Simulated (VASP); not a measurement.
# VN2 (I4/mcm) in VASP: single point with PBE

Aim: the single point of VN2 with PBE.

Everything below comes from runs of VASP 6.6.1. Logs are shortened: lines on timing, memory, paths and dates and some standing lists are left out, and cuts for length are marked.

## (1) The cell of the first run

Symmetry: I4/mcm, No. 140, tetragonal system. Conventional cell: a = 4.301 Å, b = 4.301 Å, c = 4.983 Å, α = 90.00°, β = 90.00°, γ = 90.00°. V (site symmetry 422) has 8 N at 2.13 Å and 2 V at 2.49 Å within 2.8 Å. Within 1.8 Å of N (site symmetry m2m) lie 1 N at 1.38 Å.

## (2) Single point, PBE, collinear spin, ferromagnetic start

INCAR reads:

```
ALGO = Normal ; EDIFF = 1E-7
ENCUT = 520 ; GGA = PE
ISIF = 2 ; ISMEAR = -1
ISPIN = 2 ; KPAR = 2
LASPH = T ; LCHARG = F
LMAXMIX = 4 ; LORBIT = 11
LREAL = F ; LWAVE = F
MAGMOM = 1.5 1.5 0 0 0 0 ; NBANDS = 36
NELM = 150 ; PREC = Accurate
SIGMA = 0.05
```

KPOINTS reads:

```
k-points
0
Gamma
  11 11 11
```

POSCAR reads:

```
VN2
1.0
   -2.1507500000      2.1507500000      2.4913500000
    2.1507500000     -2.1507500000      2.4913500000
    2.1507500000      2.1507500000     -2.4913500000
V N
2 4
Direct
    0.2500000000      0.2500000000      0.0000000000
    0.7500000000      0.7500000000      0.0000000000
    0.1135370708      0.6135370708      0.7270741417
    0.6135370708      0.8864629292      0.5000000000
    0.8864629292      0.3864629292      0.2729258583
    0.3864629292      0.1135370708      0.5000000000
```

Potentials or basis: VASP PAW PBE potentials, release 64 (V_sv, N).

Started as:

```sh
$ cat potpaw_PBE.64/V_sv/POTCAR potpaw_PBE.64/N/POTCAR > POTCAR
$ mpirun -np 2 vasp_std > vasp.out
```

OUTCAR:

```text
EDIFF = 1E-7
   ENCUT = 520
   GGA = PE
   ISIF = 2
   ISMEAR = -1
   ISPIN = 2
   LASPH = T
   LORBIT = 11
   LREAL = F
   NELM = 150
   PREC = Accurate

 ion  position               nearest neighbor table
   1  0.250  0.250  0.000-   3 2.13   5 2.13   4 2.13   6 2.13   6 2.13   4 2.13   3 2.13   5 2.13
                             2 2.49   2 2.49
   2  0.750  0.750  0.000-   3 2.13   5 2.13   4 2.13   6 2.13   4 2.13   6 2.13   5 2.13   3 2.13
                             1 2.49   1 2.49
   3  0.114  0.614  0.727-   5 1.38   2 2.13   1 2.13   1 2.13   2 2.13
   4  0.614  0.886  0.500-   6 1.38   2 2.13   1 2.13   2 2.13   1 2.13
   5  0.886  0.386  0.273-   3 1.38   2 2.13   1 2.13   2 2.13   1 2.13
   6  0.386  0.114  0.500-   4 1.38   1 2.13   2 2.13   1 2.13   2 2.13

  LATTYP: Found a body centered tetragonal cell.
 ALAT       =     4.3015000000
 C/A-ratio  =     1.1583633616

  Lattice vectors:

 A1 = (  -2.1507500000,   2.1507500000,   2.4913500000)
 A2 = (   2.1507500000,  -2.1507500000,   2.4913500000)
 A3 = (   2.1507500000,   2.1507500000,  -2.4913500000)

Analysis of symmetry for initial positions (statically):
=====================================================================
 Subroutine PRICEL returns:
 Original cell was already a primitive cell.

 Routine SETGRP: Setting up the symmetry group for a
 body centered tetragonal supercell.

 Subroutine GETGRP returns: Found 16 space group operations
 (whereof  8 operations were pure point group operations)
 out of a pool of 16 trial point group operations.

The static configuration has the point symmetry C_4h.
 The point group associated with its full space group is D_4h.

Analysis of symmetry for dynamics (positions and initial velocities):
=====================================================================
 Subroutine PRICEL returns:
 Original cell was already a primitive cell.

 Routine SETGRP: Setting up the symmetry group for a
 body centered tetragonal supercell.

 Subroutine GETGRP returns: Found 16 space group operations
 (whereof  8 operations were pure point group operations)
 out of a pool of 16 trial point group operations.

The dynamic configuration has the point symmetry C_4h.
 The point group associated with its full space group is D_4h.

Analysis of structural, dynamic, and magnetic symmetry:
=====================================================================
 Subroutine PRICEL returns:
 Original cell was already a primitive cell.

 Routine SETGRP: Setting up the symmetry group for a
 body centered tetragonal supercell.

 Subroutine GETGRP returns: Found 16 space group operations
 (whereof  8 operations were pure point group operations)
 out of a pool of 16 trial point group operations.

The overall configuration has the point symmetry C_4h.
 The point group associated with its full space group is D_4h.

 Subroutine INISYM returns: Found 16 space group operations
 (whereof  8 operations are pure point group operations),
 and found     1 'primitive' translations

----------------------------------------------------------------------------------------

                                     Primitive cell

  volume of cell :      46.0972

  direct lattice vectors                    reciprocal lattice vectors
    -2.150750000  2.150750000  2.491350000     0.000000000  0.232477043  0.200694403
     2.150750000 -2.150750000  2.491350000     0.232477043  0.000000000  0.200694403
     2.150750000  2.150750000 -2.491350000     0.232477043  0.232477043  0.000000000

  length of vectors
     3.931701406  3.931701406  3.931701406     0.307121830  0.307121830  0.328772187

  position of ions in fractional coordinates (direct lattice)
     0.250000000  0.250000000  0.000000000
     0.750000000  0.750000000  0.000000000
     0.113537071  0.613537071  0.727074142
     0.613537071  0.886462929  0.500000000
     0.886462929  0.386462929  0.272925858
     0.386462929  0.113537071  0.500000000

  ion indices of the primitive-cell ions
   primitive index   ion index
                 1           1
                 2           2
                 3           3
                 4           4
                 5           5
                 6           6

----------------------------------------------------------------------------------------

 KPOINTS: k-points

Automatic generation of k-mesh.
 Grid dimensions read from file:
 generate k-points for:   11   11   11

 Generating k-lattice:

  Cartesian coordinates                     Fractional coordinates (reciprocal lattice)
     0.000000000  0.021134277  0.018244946     0.090909091  0.000000000 -0.000000000
     0.021134277  0.000000000  0.018244946     0.000000000  0.090909091 -0.000000000
     0.021134277  0.021134277  0.000000000     0.000000000  0.000000000  0.090909091

  Length of vectors
     0.027920166  0.027920166  0.029888381

  Shift w.r.t. Gamma in fractional coordinates (k-lattice)
     0.000000000  0.000000000  0.000000000

 Subroutine IBZKPT returns following result:
 ===========================================

 Found    126 irreducible k-points:

 Following reciprocal coordinates:
            Coordinates               Weight
  0.000000  0.000000  0.000000      1.000000
  0.090909 -0.000000  0.000000      8.000000
  0.181818  0.000000  0.000000      8.000000
  0.272727  0.000000  0.000000      8.000000
  0.363636  0.000000  0.000000      8.000000
  0.454545 -0.000000  0.000000      8.000000
[... 16 lines left out ...]
 -0.272727  0.181818  0.000000     16.000000
 -0.181818  0.181818  0.000000      4.000000
 [... further k-points ...]
   k-points           NKPTS =    126   k-points in BZ     NKDIM =    126   number of bands    NBANDS=     36
   number of dos      NEDOS =    301   number of ions     NIONS =      6
   total plane-waves  NPLWV =  27000
   dimension x,y,z NGX =    30 NGY =   30 NGZ =   30
   dimension x,y,z NGXF=    60 NGYF=   60 NGZF=   60
   ions per type =               2   4
   NGX,Y,Z   is equivalent  to a cutoff of  12.69, 12.69, 12.69 a.u.
   NGXF,Y,Z  is equivalent  to a cutoff of  25.37, 25.37, 25.37 a.u.
 SYSTEM =  unknown system
   PREC   = accura    normal or accurate (medium, high low for compatibility)
   ISTART =      0    job   : 0-new  1-cont  2-samecut
   ICHARG =      2    charge: 1-file 2-atom 10-const
   ISPIN  =      2    spin polarized calculation?
   LNONCOLLINEAR =      F non collinear calculations
   LSORBIT =      F    spin-orbit coupling
   LASPH  =      T    aspherical Exc in radial PAW
   ENCUT  =  520.0 eV  38.22 Ry    6.18 a.u.   7.31  7.31  7.31*2*pi/ulx,y,z
   NELM   =    150;   NELMIN=  2; NELMDL= -5     # of ELM steps
   EDIFF  = 0.1E-06   stopping-criterion for ELM
   LREAL  =      F    real-space projection
   EDIFFG = 0.1E-05   stopping-criterion for IOM
   NSW    =      0    number of steps for IOM
   IBRION =     -1    ionic relax: 0-MD 1-quasi-New 2-CG
   NFREE  =      0    steps in history (QN), initial steepest desc. (CG)
   ISIF   =      2    stress and relaxation
   ISYM   =      2    0-nonsym 1-usesym 2-fastsym
   POTIM  = 0.5000    time-step for ionic-motion
   TEBEG  =    0.0;   TEEND  =   0.0 temperature during run
   PSTRESS=    0.0 pullay stress
   NELECT =      46.0000    total number of electrons
   NUPDOWN=      -1.0000    fix difference up-down
   EMIN   =  10.00;   EMAX   =-10.00  energy-range for DOS
   EFERMI =   0.00;   METHOD = LEGACY
   ISMEAR =    -1;   SIGMA  =   0.05  broadening in eV -4-tet -1-fermi 0-gaus
   EFERMI_NEDOS =   21; number of points for ismear=-14 and -15
   IALGO  =     38    algorithm
   IMIX   =      4    mixing-type and parameters
     AMIX     =   0.40;   BMIX     =  1.00
     AMIX_MAG =   1.60;   BMIX_MAG =  1.00
  volume/ion in A,a.u.               =       7.68        51.85
  Fermi-wavevector in a.u.,A,eV,Ry     =   1.635947  3.091492 36.413581  2.676323
  Thomas-Fermi vector in A             =   2.727335
   LORBIT       =     11    0 simple, 1 ext, 2 COOP (PROOUT), +10 PAW based schemes
   GGA     = PE    functional components
   LHFCALC =     F    Hartree Fock is set to
   AEXX    =    0.0000 exact exchange contribution
   IVDW    =     0    specifies the selected vdW correction
   LEPSILON=     F    determine dielectric tensor
   LRPA    =     F    only Hartree local field effects (RPA)
 spin polarized calculation
  energy-cutoff  :      520.00
  volume of cell :       46.10
 maximum number of plane-waves:      1262
 NGX is ok and might be reduce to    30

 number of electron      46.0000008 magnetization       0.0920379

 number of electron      46.0000008 magnetization      -0.0001590

 Free energy of the ion-electron system (eV)
  ---------------------------------------------------
  ext. energy  EPLUGINS =         0.00000000
  ---------------------------------------------------
  free energy    TOTEN  =       -53.35523604 eV

  energy without entropy =      -53.33305313  energy(sigma->0) =      -53.34414458

 E-fermi :  11.4580     XC(G=0): -13.6602

 val. band max:       11.4574230553   @ k =  -0.3636   0.3636   0.0909
 cond. band min:      11.4602036830   @ k =  -0.4545   0.4545   0.0000
 fundamental gap:      0.0027806276
 Fermi energy:        11.4580433023

 spin component 1

 k-point     1 :       0.0000    0.0000    0.0000
  band No.  band energies     occupation
      1     -54.1487      1.00000
      2     -53.9876      1.00000
      3     -28.2324      1.00000
      4     -28.0015      1.00000
      5     -28.0015      1.00000
      6     -27.9914      1.00000
[... 27 lines left out ...]
     34      20.7525      0.00000
     35      20.8868      0.00000

 k-point     2 :       0.0909   -0.0000    0.0000
  band No.  band energies     occupation
      1     -54.1454      1.00000
      2     -53.9908      1.00000
      3     -28.2166      1.00000
      4     -28.0023      1.00000
      5     -28.0019      1.00000
      6     -27.9930      1.00000
[... 27 lines left out ...]
     34      20.6887      0.00000
     35      21.2705      0.00000
[... 796 lines left out ...]
     34      20.4920      0.00000
     35      21.5966      0.00000

 k-point    24 :      -0.1818    0.1818    0.0000
  band No.  band energies     occupation
      1     -54.1443      1.00000
      2     -53.9913      1.00000
      3     -28.2426      1.00000
      4     -28.0476      1.00000
      5     -28.0077      1.00000
      6     -27.9862      1.00000
[... 27 lines left out ...]
     34      20.6184      0.00000
     35      21.4498      0.00000

 [... further k-points ...]

 spin component 2

 k-point     1 :       0.0000    0.0000    0.0000
  band No.  band energies     occupation
      1     -54.1488      1.00000
      2     -53.9877      1.00000
      3     -28.2325      1.00000
      4     -28.0016      1.00000
      5     -28.0016      1.00000
      6     -27.9916      1.00000
[... 27 lines left out ...]
     34      20.7525      0.00000
     35      20.8868      0.00000

 k-point     2 :       0.0909   -0.0000    0.0000
  band No.  band energies     occupation
      1     -54.1455      1.00000
      2     -53.9909      1.00000
      3     -28.2167      1.00000
      4     -28.0024      1.00000
      5     -28.0021      1.00000
      6     -27.9931      1.00000
[... 27 lines left out ...]
     34      20.6887      0.00000
     35      21.2705      0.00000
[... 796 lines left out ...]
     34      20.4920      0.00000
     35      21.5966      0.00000

 k-point    24 :      -0.1818    0.1818    0.0000
  band No.  band energies     occupation
      1     -54.1444      1.00000
      2     -53.9914      1.00000
      3     -28.2426      1.00000
      4     -28.0477      1.00000
      5     -28.0078      1.00000
      6     -27.9863      1.00000
[... 27 lines left out ...]
     34      20.6184      0.00000
     35      21.4498      0.00000

 [... further k-points ...]

 [bands above 35 left out]

------------------------ aborting loop because EDIFF is reached ----------------------------------------

  FORCE on cell =-STRESS in cart. coord.  units (eV):
  Direction    XX          YY          ZZ          XY          YZ          ZX
  --------------------------------------------------------------------------------------
  -------------------------------------------------------------------------------------
  Total        0.3980971      0.3980971     -0.1598447      0.0000000      0.0000000      0.0000000
  in kB       13.8364586     13.8364586     -5.5556412      0.0000000      0.0000000      0.0000000
  external PRESSURE =       7.3724254 kB  Pullay stress =       0.0000000 kB

 VOLUME and BASIS-vectors are now :
 -----------------------------------------------------------------------------
  energy-cutoff  :      520.00
  volume of cell :       46.10
      direct lattice vectors                 reciprocal lattice vectors
    -2.150750000  2.150750000  2.491350000     0.000000000  0.232477043  0.200694403
     2.150750000 -2.150750000  2.491350000     0.232477043  0.000000000  0.200694403
     2.150750000  2.150750000 -2.491350000     0.232477043  0.232477043  0.000000000

 POSITION                                       TOTAL-FORCE (eV/Angst)
 -----------------------------------------------------------------------------------
      0.00000      0.00000      1.24568        -0.000000      0.000000     -0.000000
      0.00000      0.00000      3.73703        -0.000000      0.000000     -0.000000
      2.63913      0.48838     -0.00000         0.044841      0.044841     -0.000000
      1.66237      0.48838      2.49135        -0.044841      0.044841     -0.000000
     -0.48838      1.66237      2.49135        -0.044841     -0.044841      0.000000
      0.48838      1.66237      0.00000         0.044841     -0.044841     -0.000000
 -----------------------------------------------------------------------------------
    total drift:                                0.000000     -0.000000      0.000000

  FREE ENERGIE OF THE ION-ELECTRON SYSTEM (eV)
  ---------------------------------------------------
  free  energy   TOTEN  =       -53.3552360356 eV

  energy  without entropy=      -53.3330531264  energy(sigma->0) =      -53.34414458

 total charge

# of ion       s       p       d       tot
------------------------------------------
    1        2.248   6.282   3.114  11.644
    2        2.248   6.282   3.114  11.644
    3        1.252   2.509   0.000   3.761
    4        1.252   2.509   0.000   3.761
    5        1.252   2.509   0.000   3.761
    6        1.252   2.509   0.000   3.761
--------------------------------------------------
tot          9.502  22.600   6.229  38.331

 magnetization (x)

# of ion       s       p       d       tot
------------------------------------------
    1       -0.000  -0.000  -0.000  -0.000
    2       -0.000  -0.000  -0.000  -0.000
    3       -0.000   0.000   0.000   0.000
    4       -0.000   0.000   0.000   0.000
    5       -0.000   0.000   0.000   0.000
    6       -0.000   0.000   0.000   0.000
--------------------------------------------------
tot         -0.000   0.000  -0.000  -0.000
```

Run time: 4.2 min. Hardware: 2 MPI ranks of Intel Xeon Platinum 8488C (Sapphire Rapids), shared host; peak memory 0.37 GiB.

What came out:

| Property | Result |
| --- | --- |
| Free energy | -53.3552 eV |
| Pressure | 0.7 GPa |
| Largest force | 0.063 eV/Å |
| Band gap on the k mesh | zero (filled and empty bands overlap) |
| Net moment | 0.00 μB per cell |
| Valence electrons inside the program's atomic spheres | V 11.64; N 3.76 |

Forces in eV/Å, atoms in the order of the input:
```
V    0.000  0.000  0.000
V    0.000  0.000  0.000
N    0.045  0.045  0.000
N   -0.045  0.045  0.000
N   -0.045 -0.045  0.000
N    0.045 -0.045  0.000
```

Caveat: the moments typed at the start vanished in this run.
